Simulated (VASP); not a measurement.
# AlNi (C2/m) in VASP: notebook

Runs on AlNi. Level: PBE. Tasks: single point.

Program: VASP 6.6.1. These are calculated values, not measurements. Logs are shortened: lines on timing, memory, paths and dates and some standing lists are left out, and cuts for length are marked.

## Step 1: The cell of the first run

The structure is monoclinic, space group C2/m (No. 12). The conventional cell has a = 4.692 Å, b = 2.844 Å, c = 4.192 Å, α = 90.00°, β = 109.27°, γ = 90.00°. Ni (site symmetry 2/m) has 6 Al at 2.53 to 2.58 Å and 6 Ni at 2.74 to 2.84 Å within 3.3 Å. Al (site symmetry 2/m) has 6 Ni at 2.53 to 2.58 Å and 6 Al at 2.74 to 2.84 Å within 3.3 Å.

## Step 2: Single point, PBE, collinear spin, ferromagnetic start

The input, INCAR:

```
SYSTEM = AlNi
PREC = Accurate ; ENCUT = 520
EDIFF = 1E-7 ; ISMEAR = -1
SIGMA = 0.05 ; LREAL = .FALSE.
LASPH = .TRUE. ; NELM = 150
ALGO = Fast ; ISIF = 2
LWAVE = .FALSE. ; LCHARG = .FALSE.
ISPIN = 2 ; MAGMOM = 1 0
LORBIT = 11 ; LMAXMIX = 4
GGA = PE ; NBANDS = 18
```

The input, KPOINTS:

```
Automatic mesh
0
G
  11 11 7
  0 0 0
```

The input, POSCAR:

```
AlNi
1.0
    2.3458038479     -1.4220336112      0.0000000000
    2.3458038479      1.4220336112      0.0000000000
   -1.3830548326      0.0000000000      3.9569521865
Ni Al
1 1
Direct
    0.5000000000      0.5000000000      0.5000000000
    0.0000000000      0.0000000000      0.0000000000
```

Potentials or basis: VASP PAW PBE potentials, release 64 (Ni, Al).

Launch:

```bash
$ cat potpaw_PBE.64/Ni/POTCAR potpaw_PBE.64/Al/POTCAR > POTCAR
$ mpirun -np 1 vasp_std > vasp.out
```

OUTCAR:

```text
SYSTEM = AlNi
   PREC = Accurate
   ENCUT = 520
   EDIFF = 1E-7
   ISMEAR = -1
   LREAL = .FALSE.
   LASPH = .TRUE.
   NELM = 150
   ISIF = 2
   ISPIN = 2
   LORBIT = 11
   GGA = PE

 ion  position               nearest neighbor table
   1  0.500  0.500  0.500-   2 2.53   2 2.53   2 2.53   2 2.53   2 2.58   2 2.58
   2  0.000  0.000  0.000-   1 2.53   1 2.53   1 2.53   1 2.53   1 2.58   1 2.58

  LATTYP: Found a base centered monoclinic cell.
 ALAT       =     4.6916076958
 B/A-ratio  =     0.6062031199
 C/A-ratio  =     0.8934454424
 COS(beta)  =    -0.3299511685

  Lattice vectors:

 A1 = (   2.3458038479,  -1.4220336112,   0.0000000000)
 A2 = (   2.3458038479,   1.4220336112,   0.0000000000)
 A3 = (  -1.3830548326,   0.0000000000,   3.9569521865)

Analysis of symmetry for initial positions (statically):
=====================================================================
 Subroutine PRICEL returns:
 Original cell was already a primitive cell.

 Routine SETGRP: Setting up the symmetry group for a
 base centered monoclinic supercell.

 Subroutine GETGRP returns: Found  4 space group operations
 (whereof  4 operations were pure point group operations)
 out of a pool of  4 trial point group operations.

The static configuration has the point symmetry C_2h.

Analysis of symmetry for dynamics (positions and initial velocities):
=====================================================================
 Subroutine PRICEL returns:
 Original cell was already a primitive cell.

 Routine SETGRP: Setting up the symmetry group for a
 base centered monoclinic supercell.

 Subroutine GETGRP returns: Found  4 space group operations
 (whereof  4 operations were pure point group operations)
 out of a pool of  4 trial point group operations.

The dynamic configuration has the point symmetry C_2h.

Analysis of structural, dynamic, and magnetic symmetry:
=====================================================================
 Subroutine PRICEL returns:
 Original cell was already a primitive cell.

 Routine SETGRP: Setting up the symmetry group for a
 base centered monoclinic supercell.

 Subroutine GETGRP returns: Found  4 space group operations
 (whereof  4 operations were pure point group operations)
 out of a pool of  4 trial point group operations.

The overall configuration has the point symmetry C_2h.

 Subroutine INISYM returns: Found  4 space group operations
 (whereof  4 operations are pure point group operations),
 and found     1 'primitive' translations

----------------------------------------------------------------------------------------

                                     Primitive cell

  volume of cell :      26.3993

  direct lattice vectors                    reciprocal lattice vectors
     2.345803848 -1.422033611  0.000000000     0.213146551 -0.351609129  0.074500109
     2.345803848  1.422033611  0.000000000     0.213146551  0.351609129  0.074500109
    -1.383054833  0.000000000  3.956952187     0.000000000  0.000000000  0.252719758

  length of vectors
     2.743168840  2.743168840  4.191695513     0.417864450  0.417864450  0.252719758

  position of ions in fractional coordinates (direct lattice)
     0.500000000  0.500000000  0.500000000
     0.000000000  0.000000000  0.000000000

  ion indices of the primitive-cell ions
   primitive index   ion index
                 1           1
                 2           2

----------------------------------------------------------------------------------------

 KPOINTS: Automatic mesh

Automatic generation of k-mesh.
 Grid dimensions read from file:
 generate k-points for:   11   11    7

 Generating k-lattice:

  Cartesian coordinates                     Fractional coordinates (reciprocal lattice)
     0.019376959 -0.031964466  0.006772737     0.090909091  0.000000000  0.000000000
     0.019376959  0.031964466  0.006772737     0.000000000  0.090909091  0.000000000
     0.000000000  0.000000000  0.036102823     0.000000000  0.000000000  0.142857143

  Length of vectors
     0.037987677  0.037987677  0.036102823

  Shift w.r.t. Gamma in fractional coordinates (k-lattice)
     0.000000000  0.000000000  0.000000000

 Subroutine IBZKPT returns following result:
 ===========================================

 Found    234 irreducible k-points:

 Following reciprocal coordinates:
            Coordinates               Weight
  0.000000  0.000000  0.000000      1.000000
  0.090909  0.000000 -0.000000      4.000000
  0.181818  0.000000  0.000000      4.000000
  0.272727  0.000000  0.000000      4.000000
  0.363636  0.000000 -0.000000      4.000000
  0.454545  0.000000  0.000000      4.000000
[... 16 lines left out ...]
 -0.272727  0.181818  0.000000      4.000000
 -0.181818  0.181818  0.000000      2.000000
 [... further k-points ...]
   k-points           NKPTS =    234   k-points in BZ     NKDIM =    234   number of bands    NBANDS=     18
   number of dos      NEDOS =    301   number of ions     NIONS =      2
   total plane-waves  NPLWV =  12800
   dimension x,y,z NGX =    20 NGY =   20 NGZ =   32
   dimension x,y,z NGXF=    40 NGYF=   40 NGZF=   64
   ions per type =               1   1
   NGX,Y,Z   is equivalent  to a cutoff of  12.12, 12.12, 12.69 a.u.
   NGXF,Y,Z  is equivalent  to a cutoff of  24.24, 24.24, 25.38 a.u.
 SYSTEM =  AlNi
   PREC   = accura    normal or accurate (medium, high low for compatibility)
   ISTART =      0    job   : 0-new  1-cont  2-samecut
   ICHARG =      2    charge: 1-file 2-atom 10-const
   ISPIN  =      2    spin polarized calculation?
   LNONCOLLINEAR =      F non collinear calculations
   LSORBIT =      F    spin-orbit coupling
   LASPH  =      T    aspherical Exc in radial PAW
   ENCUT  =  520.0 eV  38.22 Ry    6.18 a.u.   5.10  5.10  7.79*2*pi/ulx,y,z
   NELM   =    150;   NELMIN=  2; NELMDL= -5     # of ELM steps
   EDIFF  = 0.1E-06   stopping-criterion for ELM
   LREAL  =      F    real-space projection
   EDIFFG = 0.1E-05   stopping-criterion for IOM
   NSW    =      0    number of steps for IOM
   IBRION =     -1    ionic relax: 0-MD 1-quasi-New 2-CG
   NFREE  =      0    steps in history (QN), initial steepest desc. (CG)
   ISIF   =      2    stress and relaxation
   ISYM   =      2    0-nonsym 1-usesym 2-fastsym
   POTIM  = 0.5000    time-step for ionic-motion
   TEBEG  =    0.0;   TEEND  =   0.0 temperature during run
   PSTRESS=    0.0 pullay stress
   NELECT =      13.0000    total number of electrons
   NUPDOWN=      -1.0000    fix difference up-down
   EMIN   =  10.00;   EMAX   =-10.00  energy-range for DOS
   EFERMI =   0.00;   METHOD = LEGACY
   ISMEAR =    -1;   SIGMA  =   0.05  broadening in eV -4-tet -1-fermi 0-gaus
   EFERMI_NEDOS =   21; number of points for ismear=-14 and -15
   IALGO  =     68    algorithm
   IMIX   =      4    mixing-type and parameters
     AMIX     =   0.40;   BMIX     =  1.00
     AMIX_MAG =   1.60;   BMIX_MAG =  1.00
  volume/ion in A,a.u.               =      13.20        89.08
  Fermi-wavevector in a.u.,A,eV,Ry     =   1.292782  2.443003 22.739203  1.671284
  Thomas-Fermi vector in A             =   2.424468
   LORBIT       =     11    0 simple, 1 ext, 2 COOP (PROOUT), +10 PAW based schemes
   GGA     = PE    functional components
   LHFCALC =     F    Hartree Fock is set to
   AEXX    =    0.0000 exact exchange contribution
   IVDW    =     0    specifies the selected vdW correction
   LEPSILON=     F    determine dielectric tensor
   LRPA    =     F    only Hartree local field effects (RPA)
 spin polarized calculation
 RMM-DIIS sequential band-by-band and
  energy-cutoff  :      520.00
  volume of cell :       26.40
 maximum number of plane-waves:       730
   NGX = 11   NGY = 11   NGZ = 15

 number of electron      12.9999997 magnetization      -0.0005963

 number of electron      12.9999997 magnetization       0.0000719

 Free energy of the ion-electron system (eV)
  ---------------------------------------------------
  ext. energy  EPLUGINS =         0.00000000
  ---------------------------------------------------
  free energy    TOTEN  =       -10.02206808 eV

  energy without entropy =      -10.01423713  energy(sigma->0) =      -10.01815260

 E-fermi :   8.6275     XC(G=0): -11.5767

 val. band max:        8.6207090669   @ k =  -0.4545   0.1818   0.1429
 cond. band min:       8.6285406238   @ k =   0.3636   0.0000   0.1429
 fundamental gap:      0.0078315569
 Fermi energy:         8.6274877289

 spin component 1

 k-point     1 :       0.0000    0.0000    0.0000
  band No.  band energies     occupation
      1      -1.8349      1.00000
      2       5.2838      1.00000
      3       6.9358      1.00000
      4       7.0291      1.00000
      5       7.2072      1.00000
      6       7.3499      1.00000
[... 10 lines left out ...]
     17      27.9226      0.00000
     18      28.6765      0.00000
[... 463 lines left out ...]
 k-point    24 :      -0.1818    0.1818    0.0000
  band No.  band energies     occupation
      1       0.5506      1.00000
      2       5.8663      1.00000
      3       6.2218      1.00000
      4       6.4788      1.00000
      5       7.0721      1.00000
      6       7.8968      1.00000
[... 10 lines left out ...]
     17      31.8257      0.00000
     18      32.6327      0.00000

 [... further k-points ...]

 spin component 2

 k-point     1 :       0.0000    0.0000    0.0000
  band No.  band energies     occupation
      1      -1.8349      1.00000
      2       5.2838      1.00000
      3       6.9359      1.00000
      4       7.0291      1.00000
      5       7.2072      1.00000
      6       7.3501      1.00000
[... 10 lines left out ...]
     17      27.9225      0.00000
     18      28.6758      0.00000
[... 463 lines left out ...]
 k-point    24 :      -0.1818    0.1818    0.0000
  band No.  band energies     occupation
      1       0.5507      1.00000
      2       5.8664      1.00000
      3       6.2219      1.00000
      4       6.4788      1.00000
      5       7.0722      1.00000
      6       7.8968      1.00000
[... 10 lines left out ...]
     17      31.8256      0.00000
     18      32.6327      0.00000

 [... further k-points ...]

------------------------ aborting loop because EDIFF is reached ----------------------------------------

  FORCE on cell =-STRESS in cart. coord.  units (eV):
  Direction    XX          YY          ZZ          XY          YZ          ZX
  --------------------------------------------------------------------------------------
  -------------------------------------------------------------------------------------
  Total       -0.7628009     -1.0357458     -1.1168573      0.0000000      0.0000000     -0.1170063
  in kB      -46.2945018    -62.8595690    -67.7822402      0.0000000      0.0000000     -7.1011316
  external PRESSURE =     -58.9787703 kB  Pullay stress =       0.0000000 kB

 VOLUME and BASIS-vectors are now :
 -----------------------------------------------------------------------------
  energy-cutoff  :      520.00
  volume of cell :       26.40
      direct lattice vectors                 reciprocal lattice vectors
     2.345803848 -1.422033611  0.000000000     0.213146551 -0.351609129  0.074500109
     2.345803848  1.422033611  0.000000000     0.213146551  0.351609129  0.074500109
    -1.383054833  0.000000000  3.956952187     0.000000000  0.000000000  0.252719758

 POSITION                                       TOTAL-FORCE (eV/Angst)
 -----------------------------------------------------------------------------------
      1.65428      0.00000      1.97848        -0.000000      0.000000      0.000000
      0.00000      0.00000      0.00000         0.000000     -0.000000      0.000000
 -----------------------------------------------------------------------------------
    total drift:                                0.000000      0.000000      0.000000

  FREE ENERGIE OF THE ION-ELECTRON SYSTEM (eV)
  ---------------------------------------------------
  free  energy   TOTEN  =       -10.0220680843 eV

  energy  without entropy=      -10.0142371253  energy(sigma->0) =      -10.01815260

 total charge

# of ion       s       p       d       tot
------------------------------------------
    1        0.433   0.435   8.397   9.266
    2        0.410   0.386   0.000   0.796
--------------------------------------------------
tot          0.843   0.821   8.397  10.062

 magnetization (x)

# of ion       s       p       d       tot
------------------------------------------
    1       -0.000  -0.000   0.000   0.000
    2        0.000  -0.000   0.000  -0.000
--------------------------------------------------
tot         -0.000  -0.000   0.000   0.000
```

It took 86 s on 1 thread of Intel Xeon 6975P-C (Granite Rapids), shared host; peak memory 0.28 GiB.

Results:

- Free energy: -10.0221 eV
- Pressure: -5.9 GPa
- Net moment: 0.00 μB per cell
- Valence electrons inside the program's atomic spheres: Ni 9.27; Al 0.80

Caveat: the cell stands under tension; the moments typed at the start vanished in this run.

## Step 3: Single point, PBE, collinear spin, ferromagnetic start

This run uses another cell than the first one, of 12.45 Å³/atom.

The input, INCAR:

```
SYSTEM = AlNi
  PREC = Accurate
  ENCUT = 600
  EDIFF = 1E-6
  ISMEAR = 0
  SIGMA = 0.02
  LREAL = .FALSE.
  LASPH = .TRUE.
  NELM = 200
  ALGO = Normal
  ISIF = 2
  LWAVE = .FALSE.
  LCHARG = .TRUE.
  ISPIN = 2
  MAGMOM = 1 0
  LORBIT = 11
  LMAXMIX = 4
  GGA = PE
  LELF = .TRUE.
  LVHAR = .TRUE.
  NBANDS = 18
  GGA_COMPAT = .FALSE.
```

The input, KPOINTS:

```
regular mesh
0
G
  11 11 7
  0 0 0
```

The input, POSCAR:

```
AlNi
1.0
    2.3006810000     -1.3946800000      0.0000000000
    2.3006810000      1.3946800000      0.0000000000
   -1.3564510000      0.0000000000      3.8808380000
Ni Al
1 1
Direct
    0.5000000000      0.5000000000      0.5000000000
    0.0000000000      0.0000000000      0.0000000000
```

Potentials or basis: VASP PAW PBE potentials, release 64 (Ni, Al).

Launch:

```bash
$ cat potpaw_PBE.64/Ni/POTCAR potpaw_PBE.64/Al/POTCAR > POTCAR
$ mpirun -np 1 vasp_std > vasp.out
```

Wall time 3 min (1 thread of Oxide Virtual Turin-like, shared host); peak memory 0.29 GiB.

The run converged. Its results:

```
Free energy                                           : -10.0381 eV
Pressure                                              : 2.0 GPa
Net moment                                            : 0.00 μB per cell
Valence electrons inside the program's atomic spheres : Ni 9.36; Al 0.82
```

Stress tensor (GPa, compression positive):
```
 2.97  0.00 -0.70
 0.00  0.81  0.00
-0.70  0.00  2.12
```

Levels at points of the mesh, in eV from the Fermi level:
Spin up:
| k point | band 3 | band 4 | band 5 | band 6 | band 7 | band 8 | band 9 | band 10 | band 11 | band 12 |
| --- | --- | --- | --- | --- | --- | --- | --- | --- | --- | --- |
| (0.00, 0.00, 0.00) | -1.84 | -1.70 | -1.54 | -1.38 | -1.25 | 2.72 | 13.61 | 13.90 | 14.85 | 15.16 |
Spin down:
```csv
k point,band 4,band 5,band 6,band 7,band 8,band 9,band 10,band 11
"(0.00, 0.00, 0.00)",-1.70,-1.54,-1.38,-1.25,2.72,13.61,13.90,14.85
```

Caveat: the moments typed at the start vanished in this run.

(Continued in part 2 of 2.)
